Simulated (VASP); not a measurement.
Wanted: the native input for a VASP 6.6.1 run.

```
Task                   : single point
Functional             : PBE
Dispersion             : D3(BJ)
Potentials or basis    : VASP PAW PBE potentials, release 64 (Ti_sv, O)
Cutoff                 : 520 eV
k mesh                 : 4 × 4 × 4
Occupations            : gaussian, width 0.1 eV
Spin                   : no spin polarisation
Hubbard terms          : Ti d U = 4.0 eV
Dipole correction      : no
Further INCAR settings : ALGO = Normal; EDIFF = 1e-06; NBANDS = 60
```

The structure of TiO2 lies in POSCAR:

```
TiO2
1.0
    0.0000000000      4.2180916685      4.2180916685
    4.2180916685      0.0000000000      4.2180916685
    4.2180916685      4.2180916685      0.0000000000
Ti O
4 8
Direct
    0.6250000000      0.6250000000      0.6250000000
    0.1250000000      0.6250000000      0.6250000000
    0.6250000000      0.6250000000      0.1250000000
    0.6250000000      0.1250000000      0.6250000000
    0.3910749476      0.3910749476      0.3910749476
    0.4232248427      0.8589250524      0.8589250524
    0.3910749476      0.3910749476      0.8267751573
    0.8589250524      0.4232248427      0.8589250524
    0.8267751573      0.3910749476      0.3910749476
    0.8589250524      0.8589250524      0.8589250524
    0.3910749476      0.8267751573      0.3910749476
    0.8589250524      0.8589250524      0.4232248427
```

This cell differs from its parent crystal: atoms taken out, then relaxed in part.

One way to write it, as run:

INCAR

```
PREC     = Accurate       # precision mode
ENCUT    = 520            # plane-wave cutoff, eV
EDIFF    = 1E-6           # SCF threshold, eV
ISMEAR   = 0              # smearing method
SIGMA    = 0.1            # smearing width, eV
LREAL    = False          # projectors in reciprocal space
LASPH    = True           # aspherical terms in the spheres
NELM     = 150            # most SCF steps
ALGO     = Normal         # electronic algorithm
ISIF     = 2              # what is computed and relaxed
LWAVE    = False          # write WAVECAR
LCHARG   = False          # write CHGCAR
LMAXMIX  = 4              # l up to which the mixer works
LDAU     = True           # DFT+U
LDAUTYPE = 2            
LDAUL    = 2 -1           # shell
LDAUU    = 4 0            # U, eV
LDAUJ    = 0 0          
LDAUPRINT= 1            
GGA      = PE             # functional
IVDW     = 12             # dispersion correction
NBANDS   = 60             # bands
```

KPOINTS

```
Automatic mesh
0
Gamma
  4 4 4
```

Potentials or basis: VASP PAW PBE potentials, release 64 (Ti_sv, O).

Launch:

```console
$ cat potpaw_PBE.64/Ti_sv/POTCAR potpaw_PBE.64/O/POTCAR > POTCAR
$ mpirun -np 1 vasp_std > vasp.out
```

It gave:

```json
{"Pressure": "3.6 GPa", "Largest force": "0.406 eV/Å", "Band gap on the k mesh": "2.36 eV (least direct gap 2.37 eV)", "Dispersion energy per atom": "-0.198 eV"}
```

Caveat: the cell differs from its parent crystal (atoms taken out, then relaxed in part); the cell stands under pressure.

Run time: 94 s on 1 thread of Oxide Virtual Turin-like Processor (shared host), peak memory 0.3 GiB.
